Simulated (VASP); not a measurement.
# SiO2 (P2_1) in VASP: single point with PBEsol

Aim: the single point of SiO2 with PBEsol.

Program: VASP 6.6.1. These are calculated values, not measurements. Logs are shortened: lines on timing, memory, paths and dates and some standing lists are left out, and cuts for length are marked.

## (1) The cell of the first run

The typed cell holds 12 atoms: a = 5.091 Å, b = 8.490 Å, c = 5.081 Å, α = 90.00°, β = 120.06°, γ = 90.00°.

## (2) Single point, PBEsol

The input, INCAR:

```
SYSTEM = SiO2
  PREC = Accurate
  ENCUT = 600
  EDIFF = 1E-6
  ISMEAR = 0
  SIGMA = 0.02
  LREAL = .False.
  LASPH = .True.
  NELM = 120
  ALGO = Normal
  ISIF = 2
  LWAVE = .False.
  LCHARG = .False.
  GGA = PS
  NBANDS = 44
  GGA_COMPAT = .False.
```

The input, KPOINTS:

```
Automatic mesh
0
Gamma
  6 4 6
  0 0 0
```

The input, POSCAR:

```
SiO2
1.0
    5.0913586519      0.0000000000     -0.0005240428
    0.0000000000      8.4901685558      0.0000000000
   -2.5450832122      0.0000000000      4.3981518538
Si O
4 8
Direct
    0.6164030158      0.9384936922      0.3312077365
    0.3835969842      0.4384936922      0.6687922635
    0.2852561807      0.0640063717      0.6689037223
    0.7147438193      0.5640063717      0.3310962777
    0.9320207295      0.0287086860      0.4274539938
    0.0679792705      0.5287086860      0.5725460062
    0.3596538829      0.0012796728      0.0000788767
    0.4953637557      0.4737628427      0.4273061169
    0.3399997035      0.2512497347      0.6799688406
    0.6403461171      0.5012796728      0.9999211233
    0.5046362443      0.9737628427      0.5726938831
    0.6600002965      0.7512497347      0.3200311594
```

Potentials or basis: VASP PAW PBE potentials, release 64 (Si, O).

On the command line:

```bash
cat potpaw_PBE.64/Si/POTCAR potpaw_PBE.64/O/POTCAR > POTCAR
mpirun -np 1 vasp_std > vasp.out
```

OUTCAR:

```text
SYSTEM = SiO2
   PREC = Accurate
   ENCUT = 600
   EDIFF = 1E-6
   ISMEAR = 0
   LREAL = .False.
   LASPH = .True.
   NELM = 120
   ISIF = 2
   GGA = PS

 ion  position               nearest neighbor table
   1  0.616  0.938  0.331-  12 1.61  11 1.62   7 1.62   5 1.62   3 3.10   3 3.13   3 3.13
   2  0.384  0.438  0.669-   9 1.61   8 1.62  10 1.62   6 1.62   4 3.10   4 3.13   4 3.13
   3  0.285  0.064  0.669-   9 1.61   5 1.62   7 1.62  11 1.62   1 3.10   1 3.13   1 3.13
   4  0.715  0.564  0.331-  12 1.61   6 1.62  10 1.62   8 1.62   2 3.10   2 3.13   2 3.13
   5  0.932  0.029  0.427-   3 1.62   1 1.62
   6  0.068  0.529  0.573-   4 1.62   2 1.62
   7  0.360  0.001  0.000-   3 1.62   1 1.62
   8  0.495  0.474  0.427-   2 1.62   4 1.62
   9  0.340  0.251  0.680-   2 1.61   3 1.61
  10  0.640  0.501  1.000-   4 1.62   2 1.62
  11  0.505  0.974  0.573-   1 1.62   3 1.62
  12  0.660  0.751  0.320-   1 1.61   4 1.61

  LATTYP: Found a simple monoclinic cell.
 ALAT       =     5.0814553315
 B/A-ratio  =     1.6708143636
 C/A-ratio  =     1.0000282844
 COS(beta)  =    -0.4980633787

  Lattice vectors:

 A1 = (  -2.5450832122,   0.0000000000,   4.3981518538)
 A2 = (   0.0000000000,   8.4901685558,   0.0000000000)
 A3 = (  -2.5462754397,   0.0000000000,  -4.3976278110)

Analysis of symmetry for initial positions (statically):
=====================================================================
 Subroutine PRICEL returns:
 Original cell was already a primitive cell.

 Routine SETGRP: Setting up the symmetry group for a
 simple monoclinic supercell.

 Subroutine GETGRP returns: Found  2 space group operations
 (whereof  1 operations were pure point group operations)
 out of a pool of  4 trial point group operations.

The static configuration has the point symmetry C_1 .
 The point group associated with its full space group is C_2 .

Analysis of symmetry for dynamics (positions and initial velocities):
=====================================================================
 Subroutine PRICEL returns:
 Original cell was already a primitive cell.

 Routine SETGRP: Setting up the symmetry group for a
 simple monoclinic supercell.

 Subroutine GETGRP returns: Found  2 space group operations
 (whereof  1 operations were pure point group operations)
 out of a pool of  4 trial point group operations.

The dynamic configuration has the point symmetry C_1 .
 The point group associated with its full space group is C_2 .

 Subroutine INISYM returns: Found  2 space group operations
 (whereof  1 operations are pure point group operations),
 and found     1 'primitive' translations

----------------------------------------------------------------------------------------

                                     Primitive cell

  volume of cell :     190.1054

  direct lattice vectors                    reciprocal lattice vectors
     5.091358652  0.000000000 -0.000524043     0.196422926  0.000000000  0.113664264
     0.000000000  8.490168556  0.000000000     0.000000000  0.117783292  0.000000000
    -2.545083212  0.000000000  4.398151854     0.000023404  0.000000000  0.227381773

  length of vectors
     5.091358679  8.490168556  5.081455332     0.226939487  0.117783292  0.227381774

  position of ions in fractional coordinates (direct lattice)
     0.616403016  0.938493692  0.331207736
     0.383596984  0.438493692  0.668792264
     0.285256181  0.064006372  0.668903722
     0.714743819  0.564006372  0.331096278
     0.932020730  0.028708686  0.427453994
     0.067979270  0.528708686  0.572546006
     0.359653883  0.001279673  0.000078877
     0.495363756  0.473762843  0.427306117
     0.339999703  0.251249735  0.679968841
     0.640346117  0.501279673  0.999921123
     0.504636244  0.973762843  0.572693883
     0.660000297  0.751249735  0.320031159

  ion indices of the primitive-cell ions
   primitive index   ion index
                 1           1
                 2           2
                 3           3
                 4           4
                 5           5
                 6           6
                 7           7
                 8           8
                 9           9
                10          10
                11          11
                12          12

----------------------------------------------------------------------------------------

 KPOINTS: Automatic mesh

Automatic generation of k-mesh.
 Grid dimensions read from file:
 generate k-points for:    6    4    6

 Generating k-lattice:

  Cartesian coordinates                     Fractional coordinates (reciprocal lattice)
     0.032737154  0.000000000  0.018944044     0.166666667  0.000000000  0.000000000
     0.000000000  0.029445823  0.000000000     0.000000000  0.250000000  0.000000000
     0.000003901  0.000000000  0.037896962     0.000000000  0.000000000  0.166666667

  Length of vectors
     0.037823248  0.029445823  0.037896962

  Shift w.r.t. Gamma in fractional coordinates (k-lattice)
     0.000000000  0.000000000  0.000000000

 Subroutine IBZKPT returns following result:
 ===========================================

 Found     60 irreducible k-points:

 Following reciprocal coordinates:
            Coordinates               Weight
  0.000000  0.000000  0.000000      1.000000
  0.166667  0.000000 -0.000000      2.000000
  0.333333  0.000000 -0.000000      2.000000
  0.500000  0.000000 -0.000000      1.000000
  0.000000  0.250000  0.000000      2.000000
  0.166667  0.250000 -0.000000      4.000000
[... 16 lines left out ...]
 -0.333333  0.250000  0.166667      4.000000
 -0.166667  0.250000  0.166667      4.000000
 [... further k-points ...]
   k-points           NKPTS =     60   k-points in BZ     NKDIM =     60   number of bands    NBANDS=     44
   number of dos      NEDOS =    301   number of ions     NIONS =     12
   total plane-waves  NPLWV = 123480
   dimension x,y,z NGX =    42 NGY =   70 NGZ =   42
   dimension x,y,z NGXF=    84 NGYF=  140 NGZF=   84
   ions per type =               4   8
   NGX,Y,Z   is equivalent  to a cutoff of  13.71, 13.71, 13.74 a.u.
   NGXF,Y,Z  is equivalent  to a cutoff of  27.43, 27.41, 27.48 a.u.
 SYSTEM =  SiO2
   PREC   = accura    normal or accurate (medium, high low for compatibility)
   ISTART =      0    job   : 0-new  1-cont  2-samecut
   ICHARG =      2    charge: 1-file 2-atom 10-const
   ISPIN  =      1    spin polarized calculation?
   LNONCOLLINEAR =      F non collinear calculations
   LSORBIT =      F    spin-orbit coupling
   LASPH  =      T    aspherical Exc in radial PAW
   ENCUT  =  600.0 eV  44.10 Ry    6.64 a.u.  10.17 16.96 10.15*2*pi/ulx,y,z
   NELM   =    120;   NELMIN=  2; NELMDL= -5     # of ELM steps
   EDIFF  = 0.1E-05   stopping-criterion for ELM
   LREAL  =      F    real-space projection
[... 7 lines left out ...]
   TEBEG  =    0.0;   TEEND  =   0.0 temperature during run
   PSTRESS=    0.0 pullay stress
   NELECT =      64.0000    total number of electrons
   NUPDOWN=      -1.0000    fix difference up-down
   EMIN   =  10.00;   EMAX   =-10.00  energy-range for DOS
   EFERMI =   0.00;   METHOD = LEGACY
   ISMEAR =     0;   SIGMA  =   0.02  broadening in eV -4-tet -1-fermi 0-gaus
   EFERMI_NEDOS =   21; number of points for ismear=-14 and -15
   IALGO  =     38    algorithm
   IMIX   =      4    mixing-type and parameters
     AMIX     =   0.40;   BMIX     =  1.00
     AMIX_MAG =   1.60;   BMIX_MAG =  1.00
  volume/ion in A,a.u.               =      15.84       106.91
  Fermi-wavevector in a.u.,A,eV,Ry     =   1.138859  2.152132 17.646760  1.297000
  Thomas-Fermi vector in A             =   2.275563
   LORBIT       =      0    0 simple, 1 ext, 2 COOP (PROOUT), +10 PAW based schemes
   GGA     = PS    functional components
   LHFCALC =     F    Hartree Fock is set to
   AEXX    =    0.0000 exact exchange contribution
   IVDW    =     0    specifies the selected vdW correction
   LEPSILON=     F    determine dielectric tensor
   LRPA    =     F    only Hartree local field effects (RPA)
 non-spin polarized calculation
 Gauss-broadening in eV      SIGMA  =   0.02
  energy-cutoff  :      600.00
  volume of cell :      190.11
 maximum number of plane-waves:      6368
 NGX is ok and might be reduce to    42
   NGX = 21   NGY = 33   NGZ = 21

 number of electron      63.9999997 magnetization

 Free energy of the ion-electron system (eV)
  ---------------------------------------------------
  ext. energy  EPLUGINS =         0.00000000
  ---------------------------------------------------
  free energy    TOTEN  =       -98.71364284 eV

  energy without entropy =      -98.71364284  energy(sigma->0) =      -98.71364284

 E-fermi :  -0.4288     XC(G=0):  -7.9683

 val. band max:       -0.5713987441   @ k =   0.0000   0.0000   0.5000
 cond. band min:       4.9477927728   @ k =   0.0000   0.0000   0.0000
 fundamental gap:      5.5191915168
 Fermi energy:        -0.4288048931

 k-point     1 :       0.0000    0.0000    0.0000
  band No.  band energies     occupation
      1     -19.9033      2.00000
      2     -19.4965      2.00000
      3     -18.5028      2.00000
      4     -17.8678      2.00000
      5     -17.8577      2.00000
      6     -17.8562      2.00000
[... 36 lines left out ...]
     43      10.9416      0.00000
     44      11.0680      0.00000

 k-point     2 :       0.1667    0.0000   -0.0000
  band No.  band energies     occupation
      1     -19.8315      2.00000
      2     -19.4181      2.00000
      3     -18.5945      2.00000
      4     -17.9731      2.00000
      5     -17.8726      2.00000
      6     -17.8610      2.00000
[... 1026 lines left out ...]
 k-point    24 :      -0.1667    0.2500    0.1667
  band No.  band energies     occupation
      1     -19.7882      2.00000
      2     -19.5079      2.00000
      3     -18.4759      2.00000
      4     -18.0489      2.00000
      5     -17.8705      2.00000
      6     -17.8614      2.00000
[... 36 lines left out ...]
     43      10.3697      0.00000
     44      10.8060      0.00000

 [... further k-points ...]

------------------------ aborting loop because EDIFF is reached ----------------------------------------

  FORCE on cell =-STRESS in cart. coord.  units (eV):
  Direction    XX          YY          ZZ          XY          YZ          ZX
  --------------------------------------------------------------------------------------
  -------------------------------------------------------------------------------------
  Total       -0.6037512     -0.2749444      0.3191529      0.0000000      0.0000000     -0.0001278
  in kB       -5.0883175     -2.3171874      2.6897690      0.0000000      0.0000000     -0.0010768
  external PRESSURE =      -1.5719120 kB  Pullay stress =       0.0000000 kB

 VOLUME and BASIS-vectors are now :
 -----------------------------------------------------------------------------
  energy-cutoff  :      600.00
  volume of cell :      190.11
      direct lattice vectors                 reciprocal lattice vectors
     5.091358652  0.000000000 -0.000524043     0.196422926  0.000000000  0.113664264
     0.000000000  8.490168556  0.000000000     0.000000000  0.117783292  0.000000000
    -2.545083212  0.000000000  4.398151854     0.000023404  0.000000000  0.227381773

 POSITION                                       TOTAL-FORCE (eV/Angst)
 -----------------------------------------------------------------------------------
      2.29538      7.96797      1.45638        -0.005210     -0.013941      0.000752
      0.25090      3.72289      2.94125         0.005210     -0.013941     -0.000752
     -0.25007      0.54342      2.94179        -0.005306      0.013695     -0.000798
      2.79635      4.78851      1.45584         0.005306      0.013695      0.000798
      3.65735      0.24374      1.87952         0.001079      0.004417     -0.011238
     -1.11107      4.48883      2.51811        -0.001079      0.004417      0.011238
      1.83093      0.01086      0.00016        -0.017550     -0.000005      0.000055
      1.43454      4.02233      1.87910        -0.001277     -0.004439     -0.011351
      0.00048      2.13315      2.99043        -0.000003      0.000272      0.001543
      0.71535      4.25595      4.39747         0.017550     -0.000005     -0.000055
      1.11173      8.26741      2.51853         0.001277     -0.004439      0.011351
      2.54579      6.37824      1.40720         0.000003      0.000272     -0.001543
 -----------------------------------------------------------------------------------
    total drift:                               -0.000001      0.001659      0.000000

  FREE ENERGIE OF THE ION-ELECTRON SYSTEM (eV)
  ---------------------------------------------------
  free  energy   TOTEN  =       -98.7136428363 eV

  energy  without entropy=      -98.7136428363  energy(sigma->0) =      -98.71364284
```

Wall time 22 min (1 thread of Intel Xeon 8259CL, shared host); peak memory 0.62 GiB.

What came out:

* Free energy: -98.7136 eV
* Pressure: -0.2 GPa
* Largest force: 0.018 eV/Å
* Band gap on the k mesh: 5.52 eV (least direct gap 5.58 eV)

Forces in eV/Å, atoms in the order of the input:
```
Si  -0.005 -0.014  0.001
Si   0.005 -0.014 -0.001
Si  -0.005  0.014 -0.001
Si   0.005  0.014  0.001
O    0.001  0.004 -0.011
O   -0.001  0.004  0.011
O   -0.018  0.000  0.000
O   -0.001 -0.004 -0.011
O    0.000  0.000  0.002
O    0.018  0.000  0.000
O    0.001 -0.004  0.011
O    0.000  0.000 -0.002
```

Stress tensor (GPa, compression positive):
```
-0.51  0.00  0.00
 0.00 -0.23  0.00
 0.00  0.00  0.27
```

Caveat: the PAW data sets were made with another functional, which shifts forces and pressure a little.
